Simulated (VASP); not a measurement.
Runs of VASP 6.6.1 on MgF2. The structure is monoclinic, space group C2/m (No. 12). The conventional cell has a = 10.872 Å, b = 3.862 Å, c = 6.337 Å, α = 90.00°, β = 125.22°, γ = 90.00°. Mg (site symmetry m) has 5 F at 1.87 to 2.01 Å within 2.5 Å. F (site symmetry m) has 3 Mg at 1.98 to 2.01 Å and 2 F at 2.48 Å within 2.6 Å. F (site symmetry 2/m) has 2 Mg at 1.87 Å within 2.5 Å. Within 2.5 Å of F (site symmetry 2/m) lie 2 Mg at 1.87 Å. 

```csv
level,potentials or basis,k mesh,cutoff (eV),smearing,gap on the mesh (eV),pressure (GPa),largest force (eV/Å)
PBEsol,"VASP PAW PBE potentials, release 64 (Mg, F)",6 × 6 × 4,520,gaussian 0.5 eV,6.54,0.1,-
PBEsol,"VASP PAW PBE potentials, release 64 (Mg, F)",10 × 10 × 8,520,gaussian 0.02 eV,6.54,0.1,-
PBEsol,"VASP PAW PBE potentials, release 64 (Mg, F_h)",6 × 6 × 4,900,gaussian 0.02 eV,6.55,-0.4,0.01
r2SCAN,"VASP PAW PBE potentials, release 64 (Mg, F)",6 × 6 × 4,520,gaussian 0.02 eV,7.31,(a),0.02
PBEsol,"VASP PAW PBE potentials, release 64 (Mg, F)",6 × 6 × 4,700,gaussian 0.02 eV,6.55,0.0,-
```

Alike in all rows: task single point; no spin polarisation; cell as given.

Task: Estimate the missing entries.

Result: (a) -0.8.

Caveats: the PAW data sets were made with another functional, which shifts forces and pressure a little; the cutoff is under 1.25 times the usual one of these potentials, so pressure, stress and relaxed cells hold a basis-set (Pulay) error (at least some runs).

A k mesh can miss the band edges.

Wall-clock times with 6 atoms in the input: PBEsol single point (4 runs), 2.2 to 10 min each; r2SCAN single point, 14 min. They ran on one MPI rank of Intel Xeon Platinum 8259CL (Skylake/Cascade Lake). Launch command: `mpirun -np 1 vasp_std > vasp.out`. The times give a sense of scale, and aren't a controlled comparison. The hosts were shared, so the times are rough.
